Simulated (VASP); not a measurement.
# SiC (F-43m) in VASP: notebook, part 2 of 2

VASP 6.6.1. Earlier steps stand in the parts before.

### Step 3. Single point, PBE

File INCAR:

```
PREC     = Accurate       # precision mode
ENCUT    = 600            # plane-wave cutoff, eV
EDIFF    = 1E-6           # SCF threshold, eV
ISMEAR   = -1             # smearing method
SIGMA    = 0.01           # smearing width, eV
LREAL    = Auto         
LASPH    = T              # aspherical terms in the spheres
NELM     = 120            # most SCF steps
ALGO     = Normal         # electronic algorithm
ISIF     = 2              # what is computed and relaxed
LWAVE    = F              # write WAVECAR
LCHARG   = F              # write CHGCAR
GGA      = PE             # functional
NBANDS   = 86             # bands
GGA_COMPAT= F
```

File KPOINTS:

```
Automatic mesh
0
Gamma
  1 1 1
  0.25 0.25 0.25
```

File POSCAR:

```
SiC
1.0
   -4.3797049987      4.3797049987     -4.3797049987
    4.3797049987      4.3797049987      4.3797049987
    4.3797049987     -4.3797049987     -4.3797049987
Si C
16 16
Direct
    0.0000000000      0.0000000000      0.7500000000
    0.0000000000      0.2500000000      0.5000000000
    0.0000000000      0.5000000000      0.2500000000
    0.0000000000      0.7500000000      0.0000000000
    0.2500000000      0.0000000000      0.5000000000
    0.2500000000      0.2500000000      0.2500000000
    0.2500000000      0.5000000000      0.0000000000
    0.2500000000      0.7500000000      0.7500000000
    0.5000000000      0.0000000000      0.2500000000
    0.5000000000      0.2500000000      0.0000000000
    0.5000000000      0.5000000000      0.7500000000
    0.5000000000      0.7500000000      0.5000000000
    0.7500000000      0.0000000000      0.0000000000
    0.7500000000      0.2500000000      0.7500000000
    0.7500000000      0.5000000000      0.5000000000
    0.7500000000      0.7500000000      0.2500000000
    0.0000000000      0.0000000000      0.0000000000
    0.0000000000      0.2500000000      0.7500000000
    0.0000000000      0.5000000000      0.5000000000
    0.0000000000      0.7500000000      0.2500000000
    0.2500000000      0.0000000000      0.7500000000
    0.2500000000      0.2500000000      0.5000000000
    0.2500000000      0.5000000000      0.2500000000
    0.2500000000      0.7500000000      0.0000000000
    0.5000000000      0.0000000000      0.5000000000
    0.5000000000      0.2500000000      0.2500000000
    0.5000000000      0.5000000000      0.0000000000
    0.5000000000      0.7500000000      0.7500000000
    0.7500000000      0.0000000000      0.2500000000
    0.7500000000      0.2500000000      0.0000000000
    0.7500000000      0.5000000000      0.7500000000
    0.7500000000      0.7500000000      0.5000000000
```

Potentials or basis: VASP PAW PBE potentials, release 64 (Si, C).

Started as:

```bash
cat potpaw_PBE.64/Si/POTCAR potpaw_PBE.64/C/POTCAR > POTCAR
mpirun -np 1 vasp_std > vasp.out
```

OUTCAR:

```text
PREC = Accurate
   ENCUT = 600
   EDIFF = 1E-6
   ISMEAR = -1
   LREAL = Auto
   LASPH = T
   NELM = 120
   ISIF = 2
   GGA = PE

 ion  position               nearest neighbor table
   1  0.000  0.000  0.750-  17 1.90  18 1.90  21 1.90  32 1.90   8 3.10  13 3.10  14 3.10   2 3.10
                             4 3.10   5 3.10   6 3.10  16 3.10  10 3.10   7 3.10  15 3.10  12 3.10
   2  0.000  0.250  0.500-  18 1.90  19 1.90  22 1.90  29 1.90   7 3.10  14 3.10  15 3.10   1 3.10
                             3 3.10   5 3.10   6 3.10  13 3.10  11 3.10   8 3.10  16 3.10   9 3.10
   3  0.000  0.500  0.250-  19 1.90  20 1.90  23 1.90  30 1.90   8 3.10  15 3.10  16 3.10   2 3.10
                             4 3.10   6 3.10   7 3.10  14 3.10  12 3.10   5 3.10  13 3.10  10 3.10
   4  0.000  0.750  0.000-  17 1.90  20 1.90  24 1.90  31 1.90   8 3.10  13 3.10  16 3.10   1 3.10
                             3 3.10   5 3.10   7 3.10  15 3.10   9 3.10   6 3.10  14 3.10  11 3.10
   5  0.250  0.000  0.500-  20 1.90  21 1.90  22 1.90  25 1.90   9 3.10  10 3.10  12 3.10   1 3.10
                             2 3.10   6 3.10   8 3.10   4 3.10  14 3.10  11 3.10   3 3.10  16 3.10
   6  0.250  0.250  0.250-  17 1.90  22 1.90  23 1.90  26 1.90   9 3.10  10 3.10  11 3.10   2 3.10
                             3 3.10   5 3.10   7 3.10   1 3.10  15 3.10  12 3.10   4 3.10  13 3.10
   7  0.250  0.500  0.000-  18 1.90  23 1.90  24 1.90  27 1.90  10 3.10  11 3.10  12 3.10   3 3.10
                             4 3.10   6 3.10   8 3.10   2 3.10  16 3.10   9 3.10   1 3.10  14 3.10
   8  0.250  0.750  0.750-  19 1.90  21 1.90  24 1.90  28 1.90   9 3.10  11 3.10  12 3.10   1 3.10
                             4 3.10   5 3.10   7 3.10   3 3.10  13 3.10  10 3.10   2 3.10  15 3.10
   9  0.500  0.000  0.250-  24 1.90  25 1.90  26 1.90  29 1.90  13 3.10  14 3.10  16 3.10   5 3.10
[... 17 lines left out ...]
  19  0.000  0.500  0.500-   2 1.90   3 1.90   8 1.90  15 1.90
  20  0.000  0.750  0.250-   3 1.90   4 1.90   5 1.90  16 1.90
  21  0.250  0.000  0.750-   1 1.90   5 1.90   8 1.90  10 1.90
  22  0.250  0.250  0.500-   2 1.90   5 1.90   6 1.90  11 1.90
[... 8 lines left out ...]
  31  0.750  0.500  0.750-   4 1.90  11 1.90  14 1.90  15 1.90
  32  0.750  0.750  0.500-   1 1.90  12 1.90  15 1.90  16 1.90

  LATTYP: Found a body centered cubic cell.
 ALAT       =     8.7594099974

  Lattice vectors:

 A1 = (  -4.3797049987,   4.3797049987,  -4.3797049987)
 A2 = (   4.3797049987,   4.3797049987,   4.3797049987)
 A3 = (   4.3797049987,  -4.3797049987,  -4.3797049987)

Analysis of symmetry for initial positions (statically):
=====================================================================
 Subroutine PRICEL returns following result:

  LATTYP: Found a face centered cubic cell.
 ALAT       =     4.3797049987

  Lattice vectors:

 A1 = (   2.1898524993,   0.0000000000,   2.1898524993)
 A2 = (  -0.0000000000,  -2.1898524993,   2.1898524994)
 A3 = (   2.1898524993,  -2.1898524993,  -0.0000000000)

  16 primitive cells build up your supercell.

 Routine SETGRP: Setting up the symmetry group for a
 body centered cubic supercell.

 Subroutine GETGRP returns: Found 24 space group operations
 (whereof 24 operations were pure point group operations)
 out of a pool of 48 trial point group operations.

The static configuration has the point symmetry T_d .

Analysis of symmetry for dynamics (positions and initial velocities):
=====================================================================
 Subroutine PRICEL returns following result:

  LATTYP: Found a face centered cubic cell.
 ALAT       =     4.3797049987
[... 74 lines left out ...]
   k-points           NKPTS =      1   k-points in BZ     NKDIM =      1   number of bands    NBANDS=     86
   number of dos      NEDOS =    301   number of ions     NIONS =     32
   total plane-waves  NPLWV = 262144
   dimension x,y,z NGX =    64 NGY =   64 NGZ =   64
   dimension x,y,z NGXF=   128 NGYF=  128 NGZF=  128
   ions per type =              16  16
   NGX,Y,Z   is equivalent  to a cutoff of  14.03, 14.03, 14.03 a.u.
   NGXF,Y,Z  is equivalent  to a cutoff of  28.05, 28.05, 28.05 a.u.
 SYSTEM =  unknown system
   PREC   = accura    normal or accurate (medium, high low for compatibility)
   ISTART =      0    job   : 0-new  1-cont  2-samecut
   ICHARG =      2    charge: 1-file 2-atom 10-const
   ISPIN  =      1    spin polarized calculation?
   LNONCOLLINEAR =      F non collinear calculations
   LSORBIT =      F    spin-orbit coupling
   LASPH  =      T    aspherical Exc in radial PAW
   ENCUT  =  600.0 eV  44.10 Ry    6.64 a.u.  15.15 15.15 15.15*2*pi/ulx,y,z
   NELM   =    120;   NELMIN=  2; NELMDL= -5     # of ELM steps
   EDIFF  = 0.1E-05   stopping-criterion for ELM
   LREAL  =      T    real-space projection
   EDIFFG = 0.1E-04   stopping-criterion for IOM
   NSW    =      0    number of steps for IOM
   IBRION =     -1    ionic relax: 0-MD 1-quasi-New 2-CG
   NFREE  =      0    steps in history (QN), initial steepest desc. (CG)
   ISIF   =      2    stress and relaxation
   ISYM   =      2    0-nonsym 1-usesym 2-fastsym
   POTIM  = 0.5000    time-step for ionic-motion
   TEBEG  =    0.0;   TEEND  =   0.0 temperature during run
   PSTRESS=    0.0 pullay stress
   NELECT =     128.0000    total number of electrons
   NUPDOWN=      -1.0000    fix difference up-down
   EMIN   =  10.00;   EMAX   =-10.00  energy-range for DOS
   EFERMI =   0.00;   METHOD = LEGACY
   ISMEAR =    -1;   SIGMA  =   0.01  broadening in eV -4-tet -1-fermi 0-gaus
   EFERMI_NEDOS =   21; number of points for ismear=-14 and -15
   IALGO  =     38    algorithm
   IMIX   =      4    mixing-type and parameters
     AMIX     =   0.40;   BMIX     =  1.00
     AMIX_MAG =   1.60;   BMIX_MAG =  1.00
  volume/ion in A,a.u.               =      10.50        70.87
  Fermi-wavevector in a.u.,A,eV,Ry     =   1.186716  2.242567 19.161000  1.408294
  Thomas-Fermi vector in A             =   2.322882
   LORBIT       =      0    0 simple, 1 ext, 2 COOP (PROOUT), +10 PAW based schemes
   GGA     = PE    functional components
   LHFCALC =     F    Hartree Fock is set to
   AEXX    =    0.0000 exact exchange contribution
   IVDW    =     0    specifies the selected vdW correction
   LEPSILON=     F    determine dielectric tensor
   LRPA    =     F    only Hartree local field effects (RPA)
 non-spin polarized calculation
  energy-cutoff  :      600.00
  volume of cell :      336.04
 maximum number of plane-waves:     11200
 NGX is ok and might be reduce to    60

 number of electron     128.0000003 magnetization

 Free energy of the ion-electron system (eV)
  ---------------------------------------------------
  ext. energy  EPLUGINS =         0.00000000
  ---------------------------------------------------
  free energy    TOTEN  =      -239.05524328 eV

  energy without entropy =     -239.05524328  energy(sigma->0) =     -239.05524328

 E-fermi :   7.6843     XC(G=0): -11.2748

 val. band max:        7.3854318895   @ k =   0.2500   0.2500   0.2500
 cond. band min:      11.6619589122   @ k =   0.2500   0.2500   0.2500
 fundamental gap:      4.2765270227
 Fermi energy:         7.6843295207

 k-point     1 :       0.2500    0.2500    0.2500
  band No.  band energies     occupation
      1      -6.1338      2.00000
      2      -6.1338      2.00000
      3      -6.1338      2.00000
      4      -6.1338      2.00000
      5      -3.4117      2.00000
      6      -3.4117      2.00000
[... 68 lines left out ...]
     75      11.6620      0.00000
     76      11.6620      0.00000
 [bands above 76 left out]

------------------------ aborting loop because EDIFF is reached ----------------------------------------

  FORCE on cell =-STRESS in cart. coord.  units (eV):
  Direction    XX          YY          ZZ          XY          YZ          ZX
  --------------------------------------------------------------------------------------
  -------------------------------------------------------------------------------------
  Total        0.6669185      0.6669185      0.6669185      0.0000000      0.0000000      0.0000000
  in kB        3.1797191      3.1797191      3.1797191      0.0000000      0.0000000      0.0000000
  external PRESSURE =       3.1797191 kB  Pullay stress =       0.0000000 kB

 VOLUME and BASIS-vectors are now :
 -----------------------------------------------------------------------------
  energy-cutoff  :      600.00
  volume of cell :      336.04
      direct lattice vectors                 reciprocal lattice vectors
    -4.379704999  4.379704999 -4.379704999     0.000000000  0.114162940 -0.114162940
     4.379704999  4.379704999  4.379704999     0.114162940  0.114162940  0.000000000
     4.379704999 -4.379704999 -4.379704999     0.114162940  0.000000000 -0.114162940

 POSITION                                       TOTAL-FORCE (eV/Angst)
 -----------------------------------------------------------------------------------
      3.28478     -3.28478     -3.28478         0.000000      0.000000     -0.000000
      3.28478     -1.09493     -1.09493         0.000000     -0.000000     -0.000000
      3.28478      1.09493      1.09493         0.000000     -0.000000      0.000000
      3.28478      3.28478      3.28478         0.000000     -0.000000      0.000000
      1.09493     -1.09493     -3.28478         0.000000      0.000000      0.000000
      1.09493      1.09493     -1.09493        -0.000000      0.000000     -0.000000
[... 24 lines left out ...]
      2.18985      2.18985     -4.37970        -0.000000     -0.000000     -0.000000
      2.18985      4.37970     -2.18985         0.000000     -0.000000      0.000000
 -----------------------------------------------------------------------------------
    total drift:                               -0.000002     -0.000002      0.000002

  FREE ENERGIE OF THE ION-ELECTRON SYSTEM (eV)
  ---------------------------------------------------
  free  energy   TOTEN  =      -239.0552432772 eV

  energy  without entropy=     -239.0552432772  energy(sigma->0) =     -239.05524328
```

It took 2.1 min on 1 thread of Intel Xeon (Emerald Rapids), shared host; peak memory 0.52 GiB.

What came out:

```yaml
Free_energy: -239.0552 eV
Pressure: 0.3 GPa
Band_gap_on_the_k_mesh: 4.28 eV
```

Levels at points of the mesh, in eV from the valence-band top:
| k point | band 61 | band 62 | band 63 | band 64 | band 65 | band 66 | band 67 | band 68 |
| --- | --- | --- | --- | --- | --- | --- | --- | --- |
| (0.25, 0.25, 0.25) | 0.00 | 0.00 | 0.00 | 0.00 | 4.28 | 4.28 | 4.28 | 4.28 |

Caveat: the k points lie up to 1.01 Å⁻¹ apart; a shifted mesh leaves out Γ, where band edges can lie.

### Step 4. Single point, PBE

File INCAR:

```
PREC     = Accurate       # precision mode
ENCUT    = 600            # plane-wave cutoff, eV
EDIFF    = 1E-6           # SCF threshold, eV
ISMEAR   = 0              # smearing method
SIGMA    = 0.01           # smearing width, eV
LREAL    = False          # projectors in reciprocal space
LASPH    = True           # aspherical terms in the spheres
NELM     = 120            # most SCF steps
ALGO     = Normal         # electronic algorithm
ISIF     = 2              # what is computed and relaxed
LWAVE    = False          # write WAVECAR
LCHARG   = True           # write CHGCAR
GGA      = PE             # functional
LELF     = True           # ELF
LVHAR    = True         
NBANDS   = 11             # bands
GGA_COMPAT= False
```

File KPOINTS:

```
regular mesh
0
Gamma
  11 11 11
```

File POSCAR:

```
SiC
1.0
    0.0000000000      2.1898524993      2.1898524993
    2.1898524993      0.0000000000      2.1898524993
    2.1898524993      2.1898524993      0.0000000000
Si C
1 1
Direct
    0.7500000002      0.7500000002      0.7500000002
    0.0000000000      0.0000000000      0.0000000000
```

Started as:

```bash
cat potpaw_PBE.64/Si/POTCAR potpaw_PBE.64/C/POTCAR > POTCAR
mpirun -np 1 vasp_std > vasp.out
```

Run time: 17 s. Hardware: 1 thread of AMD EPYC (Zen 3), shared host; peak memory 0.13 GiB.

Results (log left out):

```yaml
Free_energy: -15.0623 eV
Pressure: -0.2 GPa
Band_gap_on_the_k_mesh: 1.47 eV (least direct gap 4.58 eV)
```

Levels at points of the mesh, in eV from the valence-band top:
```csv
k point,band 1,band 2,band 3,band 4,band 5,band 6,band 7,band 8,band 9
"(0.00, 0.00, 0.00)",-15.29,0.00,0.00,0.00,6.06,7.21,7.21,7.21,14.42
```

Caveat: an odd mesh through Γ misses points on the zone boundary, where band edges can lie.

### Step 5. The runs side by side

```csv
cell,k mesh,smearing,gap on the mesh (eV),pressure (GPa)
"a = 3.097 Å, angles 60.0°, 2 atoms, atomic positions A",11 × 11 × 11,fermi-dirac 0.01 eV,1.47,-0.2
"a = 7.586 Å, angles 109.5°, 32 atoms, atomic positions B","1 × 1 × 1, shifted",fermi-dirac 0.01 eV,4.28,0.3
"a = 3.097 Å, angles 60.0°, 2 atoms, atomic positions A",11 × 11 × 11,gaussian 0.01 eV,1.47,-0.2
```

Alike in all rows: task single point; level PBE; potentials or basis VASP PAW PBE potentials, release 64 (Si, C); no spin polarisation; cutoff (eV) 600.

Caveats: some runs use coarse meshes; an odd mesh through Γ misses points on the zone boundary, where band edges can lie (at least some runs); a shifted mesh leaves out Γ, where band edges can lie (at least some runs).

Absolute energies hang on the potentials; compare differences alone.
